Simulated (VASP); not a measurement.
**SiTe2: single point with PBE+D3(BJ)**

The system is SiTe2, a slab with vacuum.

```
Si Te
1.0
     3.74473    0.00000    0.00000
    -1.87236    3.24303    0.00000
     0.00000    0.00000   32.00000
Si Te
1 2
Direct
  0.00000 0.00000 0.50000
  0.33333 0.66667 0.55089
  0.66667 0.33333 0.44911
```

* Program: VASP 6.6.1
* Task: single point
* Functional: PBE
* Dispersion: D3(BJ)
* Potentials or basis: VASP PAW PBE potentials, release 64 (Si, Te)
* Cutoff: 400 eV
* k mesh: 15 × 15 × 1
* Occupations: gaussian, width 0.1 eV
* Spin: no spin polarisation
* Dipole correction: yes
* Further INCAR settings: ALGO = Normal; EDIFF = 1e-06; NBANDS = 15; NELMDL = -8

```
Band gap on the k mesh          : zero (bands 8 and 9 overlap by 0.73 eV)
Dispersion energy per atom      : -0.316 eV
Work function of the upper face : 4.78 eV
Work function of the lower face : 4.78 eV
```

Levels at points of the mesh, in eV from the Fermi level:
```tsv
k point	band 6	band 7	band 8	band 9	band 10	band 11
(0.00, 0.00, 0.00)	-0.49	0.11	0.11	1.49	3.23	3.34
```

Run time: 2.7 min on 1 thread of Intel Xeon 8481C, with other jobs on the host, peak memory 0.38 GiB.

Caveat: spin-orbit coupling is left out, which moves the levels of the heavy elements.
